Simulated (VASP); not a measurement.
# Si3Ge (R3m) in VASP: further runs

The runs below take Si3Ge through single point, with PBE.

Everything below comes from runs of VASP 6.6.1. Logs are shortened: lines on timing, memory, paths and dates and some standing lists are left out, and cuts for length are marked.

## (1) The cell of the first run

Symmetry: R3m, No. 160, trigonal system. Conventional cell: a = 3.885 Å, b = 3.885 Å, c = 19.023 Å, α = 90.00°, β = 90.00°, γ = 120.00°. Si (site symmetry 3m) has 3 Si at 2.37 Å and 1 Ge at 2.40 Å within 3.1 Å. Within 3.1 Å of Si (site symmetry 3m) lie 1 Si at 2.35 Å and 3 Ge at 2.39 Å. Within 3.1 Å of Si (site symmetry 3m) lie 4 Si at 2.35 to 2.37 Å. Within 3.2 Å of Ge (site symmetry 3m) lie 4 Si at 2.39 to 2.40 Å.

## (2) Single point, PBE, non-collinear spin, zero start, spin-orbit coupling

INCAR

```
  PREC = Accurate
  ENCUT = 520
  EDIFF = 1E-6
  ISMEAR = -1
  SIGMA = 0.02
  LREAL = False
  LASPH = True
  NELM = 150
  ALGO = Normal
  ISIF = 2
  LWAVE = False
  LCHARG = True
  MAGMOM = 0 0 0 0 0 0 0 0 0 0 0 0
  LORBIT = 11
  LSORBIT = True
  GGA_COMPAT = False
  LORBMOM = True
  GGA = PE
  LVHAR = True
  NBANDS = 40
```

KPOINTS

```
regular mesh
0
Gamma
  8 8 8
```

POSCAR

```
Si3Ge
1.0
    1.9426527489      1.1215910875      6.3409676203
   -1.9426527489      1.1215910875      6.3409676203
    0.0000000000     -2.2431821750      6.3409676203
Si Ge
3 1
Direct
    1.0013363433      0.0013363433      0.0013363433
    0.4987055952      0.4987055952      0.4987055952
    0.3750071689      0.3750071689      0.3750071689
    0.8749508926      0.8749508926      0.8749508926
```

Potentials or basis: VASP PAW PBE potentials, release 64 (Si, Ge_d).

The run is started by

```
> cat potpaw_PBE.64/Si/POTCAR potpaw_PBE.64/Ge_d/POTCAR > POTCAR
> mpirun -np 1 vasp_ncl > vasp.out
```

OUTCAR:

```text
PREC = Accurate
   ENCUT = 520
   EDIFF = 1E-6
   ISMEAR = -1
   LREAL = False
   LASPH = True
   NELM = 150
   ISIF = 2
   LORBIT = 11
   LSORBIT = True
   GGA = PE

 ion  position               nearest neighbor table
   1  0.001  0.001  0.001-   3 2.37   3 2.37   3 2.37   4 2.40
   2  0.499  0.499  0.499-   3 2.35   4 2.39   4 2.39   4 2.39
   3  0.375  0.375  0.375-   2 2.35   1 2.37   1 2.37   1 2.37
   4  0.875  0.875  0.875-   2 2.39   2 2.39   2 2.39   1 2.40

  LATTYP: Found a trigonal (rhomboedric) cell.
 ALAT       =     6.7260491101
 COS(alpha) =     0.8331599614

  Lattice vectors:

 A1 = (   1.9426527489,   1.1215910875,   6.3409676203)
 A2 = (  -1.9426527489,   1.1215910875,   6.3409676203)
 A3 = (   0.0000000000,  -2.2431821750,   6.3409676203)

Analysis of symmetry for initial positions (statically):
=====================================================================
 Subroutine PRICEL returns:
 Original cell was already a primitive cell.

 Routine SETGRP: Setting up the symmetry group for a
 trigonal (rhombohedral) supercell.

 Subroutine GETGRP returns: Found  6 space group operations
 (whereof  6 operations were pure point group operations)
 out of a pool of 12 trial point group operations.

The static configuration has the point symmetry C_3v.

Analysis of symmetry for dynamics (positions and initial velocities):
=====================================================================
 Subroutine PRICEL returns:
 Original cell was already a primitive cell.

 Routine SETGRP: Setting up the symmetry group for a
 trigonal (rhombohedral) supercell.

 Subroutine GETGRP returns: Found  6 space group operations
 (whereof  6 operations were pure point group operations)
 out of a pool of 12 trial point group operations.

The dynamic configuration has the point symmetry C_3v.

Analysis of structural, dynamic, and magnetic symmetry:
=====================================================================
 Subroutine PRICEL returns:
 Original cell was already a primitive cell.

 Routine SETGRP: Setting up the symmetry group for a
 trigonal (rhombohedral) supercell.

 Subroutine GETGRP returns: Found  6 space group operations
 (whereof  6 operations were pure point group operations)
 out of a pool of 12 trial point group operations.

The overall configuration has the point symmetry C_3v.

 Subroutine INISYM returns: Found  6 space group operations
 (whereof  6 operations are pure point group operations),
 and found     1 'primitive' translations

----------------------------------------------------------------------------------------

                                     Primitive cell

  volume of cell :      82.8966

  direct lattice vectors                    reciprocal lattice vectors
     1.942652749  1.121591087  6.340967620     0.257380018  0.148598423  0.052568213
    -1.942652749  1.121591087  6.340967620    -0.257380018  0.148598423  0.052568213
     0.000000000 -2.243182175  6.340967620     0.000000000 -0.297196846  0.052568213

  length of vectors
     6.726049110  6.726049110  6.726049110     0.301810176  0.301810176  0.301810176

  position of ions in fractional coordinates (direct lattice)
     0.001336343  0.001336343  0.001336343
     0.498705595  0.498705595  0.498705595
     0.375007169  0.375007169  0.375007169
     0.874950893  0.874950893  0.874950893

  ion indices of the primitive-cell ions
   primitive index   ion index
                 1           1
                 2           2
                 3           3
                 4           4

----------------------------------------------------------------------------------------

 KPOINTS: regular mesh

Automatic generation of k-mesh.
 Grid dimensions read from file:
 generate k-points for:    8    8    8

 Generating k-lattice:

  Cartesian coordinates                     Fractional coordinates (reciprocal lattice)
     0.032172502  0.018574803  0.006571027     0.125000000  0.000000000  0.000000000
    -0.032172502  0.018574803  0.006571027     0.000000000  0.125000000  0.000000000
     0.000000000 -0.037149606  0.006571027     0.000000000  0.000000000  0.125000000

  Length of vectors
     0.037726272  0.037726272  0.037726272

  Shift w.r.t. Gamma in fractional coordinates (k-lattice)
     0.000000000  0.000000000  0.000000000

 Subroutine IBZKPT returns following result:
 ===========================================

 Found    120 irreducible k-points:

 Following reciprocal coordinates:
            Coordinates               Weight
  0.000000  0.000000  0.000000      1.000000
[... 55 lines left out ...]
   EMIN   =  10.00;   EMAX   =-10.00  energy-range for DOS
   EFERMI =   0.00;   METHOD = LEGACY
   ISMEAR =    -1;   SIGMA  =   0.02  broadening in eV -4-tet -1-fermi 0-gaus
   EFERMI_NEDOS =   21; number of points for ismear=-14 and -15
   IALGO  =     38    algorithm
   IMIX   =      4    mixing-type and parameters
     AMIX     =   0.40;   BMIX     =  1.00
     AMIX_MAG =   1.60;   BMIX_MAG =  1.00
  volume/ion in A,a.u.               =      20.72       139.85
  Fermi-wavevector in a.u.,A,eV,Ry     =   1.112296  2.101935 16.833166  1.237203
  Thomas-Fermi vector in A             =   2.248869
   LORBIT       =     11    0 simple, 1 ext, 2 COOP (PROOUT), +10 PAW based schemes
   GGA     = PE    functional components
   LHFCALC =     F    Hartree Fock is set to
   AEXX    =    0.0000 exact exchange contribution
   IVDW    =     0    specifies the selected vdW correction
   LEPSILON=     F    determine dielectric tensor
   LRPA    =     F    only Hartree local field effects (RPA)
  energy-cutoff  :      520.00
  volume of cell :       82.90
 maximum number of plane-waves:      4506
   NGX = 25   NGY = 25   NGZ = 25

 number of electron      26.0000006 magnetization      -0.0000000     -0.0000000     -0.0000000

 number of electron      26.0000006 magnetization       0.0000000      0.0000000      0.0000000

 number of electron      26.0000006 magnetization      -0.0000000      0.0000000     -0.0000000

 Free energy of the ion-electron system (eV)
  ---------------------------------------------------
  ext. energy  EPLUGINS =         0.00000000
  ---------------------------------------------------
  free energy    TOTEN  =       -20.72745091 eV

  energy without entropy =      -20.72745090  energy(sigma->0) =      -20.72745090

 E-fermi :   5.8861     XC(G=0):  -9.5439

 val. band max:        5.6376340358   @ k =   0.0000   0.0000   0.0000
 cond. band min:       6.1689936035   @ k =   0.3750   0.3750  -0.2500
 fundamental gap:      0.5313595677
 Fermi energy:         5.8860933553

 k-point     1 :       0.0000    0.0000    0.0000
  band No.  band energies     occupation
      1     -18.9631      1.00000
      2     -18.9631      1.00000
      3     -18.9626      1.00000
      4     -18.9626      1.00000
      5     -18.3924      1.00000
      6     -18.3924      1.00000
[... 973 lines left out ...]
     37      10.8725      0.00000
     38      10.8808      0.00000

 [... further k-points ...]

 [bands above 38 left out]

------------------------ aborting loop because EDIFF is reached ----------------------------------------

  FORCE on cell =-STRESS in cart. coord.  units (eV):
  Direction    XX          YY          ZZ          XY          YZ          ZX
  --------------------------------------------------------------------------------------
  -------------------------------------------------------------------------------------
  Total        0.8969656      0.8969656      0.8948012      0.0000000      0.0000000      0.0000000
  in kB       17.3360391     17.3360391     17.2942057      0.0000000      0.0000000      0.0000000
  external PRESSURE =      17.3220947 kB  Pullay stress =       0.0000000 kB

 VOLUME and BASIS-vectors are now :
 -----------------------------------------------------------------------------
  energy-cutoff  :      520.00
  volume of cell :       82.90
      direct lattice vectors                 reciprocal lattice vectors
     1.942652749  1.121591087  6.340967620     0.257380018  0.148598423  0.052568213
    -1.942652749  1.121591087  6.340967620    -0.257380018  0.148598423  0.052568213
     0.000000000 -2.243182175  6.340967620     0.000000000 -0.297196846  0.052568213

 POSITION                                       TOTAL-FORCE (eV/Angst)
 -----------------------------------------------------------------------------------
      0.00000      0.00000      0.02542         0.000000      0.000000      0.071449
      0.00000      0.00000      9.48683         0.000000     -0.000000     -0.075506
      0.00000      0.00000      7.13372         0.000000      0.000000     -0.002358
      0.00000      0.00000     16.64411         0.000000      0.000000      0.006415
 -----------------------------------------------------------------------------------
    total drift:                               -0.000000      0.000000      0.000205

  FREE ENERGIE OF THE ION-ELECTRON SYSTEM (eV)
  ---------------------------------------------------
  free  energy   TOTEN  =       -20.7274509096 eV

  energy  without entropy=      -20.7274508975  energy(sigma->0) =      -20.72745090

 orbital moment (x)

 # of ion     p       d       tot
 ----------------------------------------
  1         0.000   0.000   0.000
  2         0.000   0.000   0.000
  3         0.000   0.000   0.000
  4         0.000   0.000   0.000
 ----------------------------------------
            0.000   0.000   0.000

 orbital moment (y)

 # of ion     p       d       tot
 ----------------------------------------
  1        -0.000   0.000  -0.000
  2         0.000   0.000   0.000
  3         0.000   0.000   0.000
  4        -0.000   0.000   0.000
 ----------------------------------------
           -0.000   0.000   0.000

 orbital moment (z)

 # of ion     p       d       tot
 ----------------------------------------
  1         0.000   0.000   0.000
  2         0.000   0.000   0.000
  3         0.000   0.000   0.000
  4         0.000  -0.000  -0.000
 ----------------------------------------
            0.000  -0.000  -0.000

 Spin-Orbit-Coupling matrix elements

 Ion:    1  E_soc:     -0.0003388
 l=   1
     0.0000000    -0.0000578    -0.0000539
    -0.0000578     0.0000000    -0.0000578
    -0.0000539    -0.0000578     0.0000000
 l=   2
     0.0000000     0.0000000     0.0000000     0.0000000     0.0000000
     0.0000000     0.0000000     0.0000000     0.0000000     0.0000000
     0.0000000     0.0000000     0.0000000     0.0000000     0.0000000
     0.0000000     0.0000000     0.0000000     0.0000000     0.0000000
     0.0000000     0.0000000     0.0000000     0.0000000     0.0000000
 l=   3
     0.0000000     0.0000000     0.0000000     0.0000000     0.0000000     0.0000000     0.0000000
     0.0000000     0.0000000     0.0000000     0.0000000     0.0000000     0.0000000     0.0000000
     0.0000000     0.0000000     0.0000000     0.0000000     0.0000000     0.0000000     0.0000000
     0.0000000     0.0000000     0.0000000     0.0000000     0.0000000     0.0000000     0.0000000
[... 49 lines left out ...]
 l=   2
     0.0000000    -0.0001925     0.0000000    -0.0001925    -0.0007765
    -0.0001925     0.0000000    -0.0005820    -0.0001905    -0.0001925
     0.0000000    -0.0005820     0.0000000    -0.0005820     0.0000000
    -0.0001925    -0.0001905    -0.0005820     0.0000000    -0.0001925
    -0.0007765    -0.0001925     0.0000000    -0.0001925     0.0000000
 l=   3
     0.0000000     0.0000000     0.0000000     0.0000000     0.0000000     0.0000000     0.0000000
     0.0000000     0.0000000     0.0000000     0.0000000     0.0000000     0.0000000     0.0000000
     0.0000000     0.0000000     0.0000000     0.0000000     0.0000000     0.0000000     0.0000000
     0.0000000     0.0000000     0.0000000     0.0000000     0.0000000     0.0000000     0.0000000
     0.0000000     0.0000000     0.0000000     0.0000000     0.0000000     0.0000000     0.0000000
     0.0000000     0.0000000     0.0000000     0.0000000     0.0000000     0.0000000     0.0000000
     0.0000000     0.0000000     0.0000000     0.0000000     0.0000000     0.0000000     0.0000000

 total charge

# of ion       s       p       d       tot
------------------------------------------
    1        0.753   0.917   0.000   1.670
    2        0.758   0.915   0.000   1.673
    3        0.751   0.930   0.000   1.680
    4        1.110   1.358  10.030  12.498
--------------------------------------------------
tot          3.372   4.120  10.030  17.522

 magnetization (x)

# of ion       s       p       d       tot
------------------------------------------
    1        0.000   0.000   0.000   0.000
    2        0.000   0.000   0.000   0.000
    3       -0.000   0.000   0.000  -0.000
    4        0.000   0.000   0.000   0.000
--------------------------------------------------
tot         -0.000   0.000   0.000   0.000

 magnetization (y)

# of ion       s       p       d       tot
------------------------------------------
    1        0.000   0.000   0.000   0.000
    2        0.000   0.000   0.000   0.000
    3        0.000   0.000   0.000   0.000
    4        0.000   0.000  -0.000  -0.000
--------------------------------------------------
tot          0.000   0.000  -0.000  -0.000

 magnetization (z)

# of ion       s       p       d       tot
------------------------------------------
    1        0.000   0.000   0.000   0.000
    2        0.000   0.000   0.000   0.000
    3        0.000   0.000   0.000   0.000
    4        0.000   0.000   0.000   0.000
--------------------------------------------------
tot          0.000   0.000   0.000   0.000
```

Run time: 46 min. Hardware: 1 thread of Intel Xeon Platinum 8124M at 3.00GHz (Skylake/Cascade Lake), shared host; peak memory 1.2 GiB.

What came out:

| Item | Value |
| --- | --- |
| Free energy | -20.7275 eV |
| Pressure | 1.7 GPa |
| Largest force | 0.076 eV/Å |
| Net moment | 0.00 μB per cell |
| Valence electrons inside the program's atomic spheres | Si 1.67, 1.68; Ge 12.50 |

Forces on the atoms (eV/Å):
```
Si   0.000  0.000  0.071
Si   0.000  0.000 -0.076
Si   0.000  0.000 -0.002
Ge   0.000  0.000  0.006
```

Moments on the atoms (μB; x, y, z):
```
Si  0.00 0.00 0.00
Si  0.00 0.00 0.00
Si  0.00 0.00 0.00
Ge  0.00 0.00 0.00
```

## (3) Single point, PBE

INCAR

```
PREC     = Accurate       # precision mode
ENCUT    = 520            # plane-wave cutoff, eV
EDIFF    = 1E-6           # SCF threshold, eV
ISMEAR   = -1             # smearing method
SIGMA    = 0.02           # smearing width, eV
LREAL    = F              # projectors in reciprocal space
LASPH    = T              # aspherical terms in the spheres
NELM     = 100            # most SCF steps
ALGO     = Normal         # electronic algorithm
ISIF     = 2              # what is computed and relaxed
LWAVE    = F              # write WAVECAR
LCHARG   = T              # write CHGCAR
GGA      = PE             # functional
LELF     = T              # ELF
LVHAR    = T            
NBANDS   = 21             # bands
```

KPOINTS

```
Automatic mesh
0
Gamma
  8 8 8
```

POSCAR is that of step 2.

Potentials or basis: VASP PAW PBE potentials, release 64 (Si, Ge_d).

The run is started by

```
> cat potpaw_PBE.64/Si/POTCAR potpaw_PBE.64/Ge_d/POTCAR > POTCAR
> mpirun -np 1 vasp_std > vasp.out
```

Run time: 5.3 min. Hardware: 1 thread of Intel Xeon Platinum 8124M at 3.00GHz (Skylake/Cascade Lake), shared host; peak memory 0.39 GiB.

Results (log left out):

```yaml
Free_energy: -20.7181 eV
Pressure: 1.8 GPa
Largest_force: 0.076 eV/Å
Band_gap_on_the_k_mesh: 0.57 eV, indirect (least direct gap 1.13 eV)
```

Forces in eV/Å, atoms in the order of the input:
```
Si   0.000  0.000  0.072
Si   0.000  0.000 -0.076
Si   0.000  0.000 -0.002
Ge   0.000  0.000  0.006
```

Levels at points of the mesh, in eV from the valence-band top:
| k point | band 11 | band 12 | band 13 | band 14 | band 15 | band 16 |
| --- | --- | --- | --- | --- | --- | --- |
| (0.00, 0.00, 0.00) | -0.03 | 0.00 | 0.00 | 1.13 | 2.46 | 2.49 |
| (0.50, 0.00, 0.00) | -3.56 | -2.37 | -2.19 | 1.30 | 1.70 | 4.32 |
| (0.50, 0.50, 0.00) | -2.93 | -1.27 | -1.27 | 0.59 | 0.76 | 1.27 |
| (0.50, 0.50, 0.50) | -0.98 | -0.66 | -0.66 | 1.65 | 1.71 | 3.29 |

A k mesh can miss the band edges. Expect the measured gap to be larger: semilocal functionals such as PBE lack the derivative discontinuity.

## (4) Single point, PBE

INCAR

```
  ALGO = Normal
  EDIFF = 1E-6
  ENCUT = 500
  GGA = PE
  GGA_COMPAT = False
  ISIF = 2
  ISMEAR = 0
  LASPH = True
  LCHARG = True
  LELF = True
  LREAL = False
  LVHAR = True
  LWAVE = False
  NBANDS = 21
  NELM = 120
  PREC = Accurate
  SIGMA = 0.01
```

KPOINTS

```
k-points
0
Gamma
  4 4 4
```

POSCAR is that of step 3.

Potentials or basis: VASP PAW PBE potentials, release 64 (Si, Ge_d).

The run is started by

```
> cat potpaw_PBE.64/Si/POTCAR potpaw_PBE.64/Ge_d/POTCAR > POTCAR
> mpirun -np 1 vasp_std > vasp.out
```

OUTCAR:

```text
EDIFF = 1E-6
   ENCUT = 500
   GGA = PE
   ISIF = 2
   ISMEAR = 0
   LASPH = True
   LREAL = False
   NELM = 120
   PREC = Accurate

 ion  position               nearest neighbor table
   1  0.001  0.001  0.001-   3 2.37   3 2.37   3 2.37   4 2.40
   2  0.499  0.499  0.499-   3 2.35   4 2.39   4 2.39   4 2.39
   3  0.375  0.375  0.375-   2 2.35   1 2.37   1 2.37   1 2.37
   4  0.875  0.875  0.875-   2 2.39   2 2.39   2 2.39   1 2.40

  LATTYP: Found a trigonal (rhomboedric) cell.
[... 497 lines left out ...]
  FORCE on cell =-STRESS in cart. coord.  units (eV):
  Direction    XX          YY          ZZ          XY          YZ          ZX
  --------------------------------------------------------------------------------------
  -------------------------------------------------------------------------------------
  Total        1.2489874      1.2489874      0.4828764      0.0000000      0.0000000      0.0000000
  in kB       24.1397149     24.1397149      9.3327586      0.0000000      0.0000000      0.0000000
  external PRESSURE =      19.2040628 kB  Pullay stress =       0.0000000 kB

 VOLUME and BASIS-vectors are now :
 -----------------------------------------------------------------------------
  energy-cutoff  :      500.00
  volume of cell :       82.90
      direct lattice vectors                 reciprocal lattice vectors
     1.942652749  1.121591087  6.340967620     0.257380018  0.148598423  0.052568213
    -1.942652749  1.121591087  6.340967620    -0.257380018  0.148598423  0.052568213
     0.000000000 -2.243182175  6.340967620     0.000000000 -0.297196846  0.052568213

 POSITION                                       TOTAL-FORCE (eV/Angst)
 -----------------------------------------------------------------------------------
      0.00000      0.00000      0.02542         0.000000     -0.000000      0.090562
      0.00000      0.00000      9.48683         0.000000      0.000000     -0.071549
      0.00000      0.00000      7.13372         0.000000      0.000000     -0.009142
      0.00000      0.00000     16.64411         0.000000      0.000000     -0.009871
 -----------------------------------------------------------------------------------
    total drift:                               -0.000000      0.000000      0.000146

  FREE ENERGIE OF THE ION-ELECTRON SYSTEM (eV)
  ---------------------------------------------------
  free  energy   TOTEN  =       -20.5209767611 eV

  energy  without entropy=      -20.5209767611  energy(sigma->0) =      -20.52097676
```

Run time: 50 s. Hardware: 1 thread of Intel Xeon Platinum 8259CL at 2.50GHz (Skylake/Cascade Lake), shared host; peak memory 0.33 GiB.

Results:

* Free energy: -20.5210 eV
* Pressure: 1.9 GPa
* Largest force: 0.091 eV/Å
* Band gap on the k mesh: 0.58 eV, indirect (least direct gap 1.12 eV)

Forces on the atoms (eV/Å):
```
Si   0.000  0.000  0.091
Si   0.000  0.000 -0.072
Si   0.000  0.000 -0.009
Ge   0.000  0.000 -0.010
```

Caveat: the k points lie up to 0.47 Å⁻¹ apart.

## (5) Summary

```tsv
spin	k mesh	cutoff (eV)	smearing	gap on the mesh (eV)	pressure (GPa)	largest force (eV/Å)
non-collinear, zero start, SOC	8 × 8 × 8	520	fermi-dirac 0.02 eV	-	1.7	0.08
off	8 × 8 × 8	520	fermi-dirac 0.02 eV	0.57	1.8	0.08
off	4 × 4 × 4	500	gaussian 0.01 eV	0.58	1.9	0.09
```

Alike in all rows: task single point; level PBE; potentials or basis VASP PAW PBE potentials, release 64 (Si, Ge_d); cell as given.

Caveats: some runs use coarse meshes.

Total energies depend on the potentials used, so only differences within one code and one set of settings carry meaning.
